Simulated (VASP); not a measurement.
# Mn (Pm-3m) in VASP: a series of runs, part 2 of 2

VASP 6.6.1. The steps go on from the part before.

### 6 Single point, RPBE

This run uses another cell than the first one, of 12.21 Å³/atom, 0.962 times its volume.

The input, INCAR:

```
SYSTEM = Mn
PREC = Accurate
ENCUT = 520
EDIFF = 1E-6
ISMEAR = -1
SIGMA = 0.1
LREAL = .FALSE.
LASPH = .TRUE.
NELM = 80
ALGO = Normal
ISIF = 2
LWAVE = .FALSE.
LCHARG = .FALSE.
GGA = RP
NBANDS = 12
```

The input, KPOINTS:

```
regular mesh
0
G
  22 22 22
  0 0 0
```

The input, POSCAR:

```
Mn
1.0
    2.3024792817      0.0000000000      0.0000000000
    0.0000000000      2.3024792817      0.0000000000
    0.0000000000      0.0000000000      2.3024792817
Mn
1
Direct
    0.0000000000      0.0000000000      0.0000000000
```

Potentials or basis: VASP PAW PBE potentials, release 64 (Mn_pv).

Started as:

```sh
$ cat potpaw_PBE.64/Mn_pv/POTCAR > POTCAR
$ mpirun -np 1 vasp_std > vasp.out
```

OUTCAR:

```text
SYSTEM = Mn
   PREC = Accurate
   ENCUT = 520
   EDIFF = 1E-6
   ISMEAR = -1
   LREAL = .FALSE.
   LASPH = .TRUE.
   NELM = 80
   ISIF = 2
   GGA = RP

 ion  position               nearest neighbor table
   1  0.000  0.000  0.000-

  LATTYP: Found a simple cubic cell.
 ALAT       =     2.3024792817

  Lattice vectors:

 A1 = (   2.3024792817,   0.0000000000,   0.0000000000)
 A2 = (   0.0000000000,   2.3024792817,   0.0000000000)
 A3 = (   0.0000000000,   0.0000000000,   2.3024792817)

Analysis of symmetry for initial positions (statically):
=====================================================================
 Subroutine PRICEL returns:
 Original cell was already a primitive cell.

 Routine SETGRP: Setting up the symmetry group for a
 simple cubic supercell.

 Subroutine GETGRP returns: Found 48 space group operations
 (whereof 48 operations were pure point group operations)
 out of a pool of 48 trial point group operations.

The static configuration has the point symmetry O_h .

Analysis of symmetry for dynamics (positions and initial velocities):
=====================================================================
 Subroutine PRICEL returns:
 Original cell was already a primitive cell.

 Routine SETGRP: Setting up the symmetry group for a
 simple cubic supercell.

 Subroutine GETGRP returns: Found 48 space group operations
 (whereof 48 operations were pure point group operations)
 out of a pool of 48 trial point group operations.

The dynamic configuration has the point symmetry O_h .

 Subroutine INISYM returns: Found 48 space group operations
 (whereof 48 operations are pure point group operations),
 and found     1 'primitive' translations

----------------------------------------------------------------------------------------

                                     Primitive cell

  volume of cell :      12.2064

[... 105 lines left out ...]
     AMIX     =   0.40;   BMIX     =  1.00
     AMIX_MAG =   1.60;   BMIX_MAG =  1.00
  volume/ion in A,a.u.               =      12.21        82.37
  Fermi-wavevector in a.u.,A,eV,Ry     =   1.671836  3.159311 38.028747  2.795034
  Thomas-Fermi vector in A             =   2.757088
   LORBIT       =      0    0 simple, 1 ext, 2 COOP (PROOUT), +10 PAW based schemes
   GGA     = RP    functional components
   LHFCALC =     F    Hartree Fock is set to
   AEXX    =    0.0000 exact exchange contribution
   IVDW    =     0    specifies the selected vdW correction
   LEPSILON=     F    determine dielectric tensor
   LRPA    =     F    only Hartree local field effects (RPA)
 non-spin polarized calculation
  energy-cutoff  :      520.00
  volume of cell :       12.21
 maximum number of plane-waves:       341
 NGX is ok and might be reduce to    18
   NGX =  9   NGY =  9   NGZ =  9

 number of electron      13.0000002 magnetization

 Free energy of the ion-electron system (eV)
  ---------------------------------------------------
  ext. energy  EPLUGINS =         0.00000000
  ---------------------------------------------------
  free energy    TOTEN  =        -7.55085600 eV

  energy without entropy =       -7.48958294  energy(sigma->0) =       -7.52021947

 E-fermi :   9.2635     XC(G=0): -13.0229

 val. band max:        9.2594446220   @ k =   0.2273   0.2273   0.1818
 cond. band min:       9.2638001309   @ k =   0.4091   0.0909   0.0000
 fundamental gap:      0.0043555088
 Fermi energy:         9.2635084104

 k-point     1 :       0.0000    0.0000    0.0000
  band No.  band energies     occupation
      1     -38.5453      2.00000
      2     -38.5453      2.00000
      3     -38.5452      2.00000
      4       1.3685      2.00000
      5       5.7022      2.00000
      6       5.7022      2.00000
      7      10.8544      0.00000
      8      10.8544      0.00000
      9      10.8545      0.00000
     10      29.3262      0.00000
     11      29.3262      0.00000
     12      29.3262      0.00000
[... 331 lines left out ...]
 k-point    24 :       0.0909    0.0909    0.0000
  band No.  band energies     occupation
      1     -38.6086      2.00000
      2     -38.6013      2.00000
      3     -38.5341      2.00000
      4       1.8916      2.00000
      5       5.8648      2.00000
      6       5.9891      2.00000
      7      10.5367      0.00001
      8      10.6838      0.00000
      9      10.7404      0.00000
     10      27.0647      0.00000
     11      27.4784      0.00000
     12      30.1048      0.00000

 [... further k-points ...]
[... 5 lines left out ...]
  --------------------------------------------------------------------------------------
  -------------------------------------------------------------------------------------
  Total        0.0098009      0.0098009      0.0098009     -0.0000000      0.0000000     -0.0000000
  in kB        1.2864368      1.2864368      1.2864368     -0.0000000      0.0000000     -0.0000000
  external PRESSURE =       1.2864368 kB  Pullay stress =       0.0000000 kB

 VOLUME and BASIS-vectors are now :
 -----------------------------------------------------------------------------
  energy-cutoff  :      520.00
  volume of cell :       12.21
      direct lattice vectors                 reciprocal lattice vectors
     2.302479282  0.000000000  0.000000000     0.434314440  0.000000000  0.000000000
     0.000000000  2.302479282  0.000000000     0.000000000  0.434314440  0.000000000
     0.000000000  0.000000000  2.302479282     0.000000000  0.000000000  0.434314440

 POSITION                                       TOTAL-FORCE (eV/Angst)
 -----------------------------------------------------------------------------------
      0.00000      0.00000      0.00000         0.000000      0.000000      0.000000
 -----------------------------------------------------------------------------------
    total drift:                               -0.000000      0.000000      0.000000

  FREE ENERGIE OF THE ION-ELECTRON SYSTEM (eV)
  ---------------------------------------------------
  free  energy   TOTEN  =        -7.5508559989 eV

  energy  without entropy=       -7.4895829407  energy(sigma->0) =       -7.52021947
```

OSZICAR:

```text
N       E                     dE             d eps       ncg     rms          rms(c)
DAV:   1     0.841722812506E+02    0.84172E+02   -0.79243E+03  8816   0.137E+03
DAV:   2    -0.705027136625E+01   -0.91223E+02   -0.87390E+02  9000   0.315E+02
DAV:   3    -0.861048050197E+01   -0.15602E+01   -0.15540E+01  9528   0.489E+01
DAV:   4    -0.862168794154E+01   -0.11207E-01   -0.11207E-01  9412   0.403E+00
DAV:   5    -0.862185994819E+01   -0.17201E-03   -0.17201E-03  9536   0.498E-01    0.103E+01
DAV:   6    -0.760268609226E+01    0.10192E+01   -0.40638E+00  9212   0.348E+01    0.182E+00
DAV:   7    -0.755427551874E+01    0.48411E-01   -0.18627E-01  9188   0.749E+00    0.925E-01
DAV:   8    -0.755078059590E+01    0.34949E-02   -0.41373E-03  9224   0.785E-01    0.156E-01
DAV:   9    -0.755088073842E+01   -0.10014E-03   -0.56676E-04  9352   0.338E-01    0.283E-02
DAV:  10    -0.755085442140E+01    0.26317E-04   -0.14524E-05  9364   0.591E-02    0.497E-03
DAV:  11    -0.755085556606E+01   -0.11447E-05   -0.14382E-06  6852   0.216E-02    0.725E-04
DAV:  12    -0.755085599894E+01   -0.43287E-06   -0.72287E-08  4564   0.393E-03
   1 F= -.75508560E+01 E0= -.75202195E+01  d E =-.612731E-01
```

It took 31 s on 1 thread of Intel Xeon Platinum 8259CL at 2.50GHz (Skylake/Cascade Lake), shared host; peak memory 0.16 GiB.

Results:

```yaml
Free_energy: -7.5509 eV
Pressure: 0.1 GPa
```

Levels at points of the mesh, in eV from the Fermi level:
```
           k point  band 4  band 5  band 6  band 7  band 8  band 9
(0.00, 0.00, 0.00)   -7.90   -3.56   -3.56    1.59    1.59    1.59
(0.50, 0.00, 0.00)   -3.56   -2.87   -1.06   -0.15   -0.15    1.75
(0.50, 0.50, 0.00)   -4.75   -2.21    0.22    0.22    2.74    5.92
(0.50, 0.50, 0.50)   -3.26   -3.26   -3.26    2.83    2.83   11.86
```

Caveat: the PAW data sets were made with another functional, which shifts forces and pressure a little; the run has no spin polarisation. Spin polarisation is off, so any magnetic state and its effect on volume and gap are missing.

### 7 Summary

| task | cell | k mesh | cutoff (eV) | gap on the mesh (eV) | pressure (GPa) |
| --- | --- | --- | --- | --- | --- |
| single point | a = 2.333 Å, 1 atom | 15 × 15 × 15 | 520 | none | -6.9 |
| single point | a = 2.362 Å, 1 atom | 15 × 15 × 15 | 520 | none | -12.6 |
| single point | a = 2.391 Å, 1 atom | 15 × 15 × 15 | 520 | none | -17.2 |
| relaxation of cell and atoms | relaxed from a = 2.332 Å, 1 atom | 13 × 13 × 13 | 600 | none | 0.0 |
| single point | a = 2.302 Å, 1 atom | 22 × 22 × 22 | 520 | none | 0.1 |

Alike in all rows: level RPBE; potentials or basis VASP PAW PBE potentials, release 64 (Mn_pv); no spin polarisation; smearing fermi-dirac 0.1 eV.

Caveats: the PAW data sets were made with another functional, which shifts forces and pressure a little; the run has no spin polarisation.

Total energies depend on the potentials used, so only differences within one code and one set of settings carry meaning.
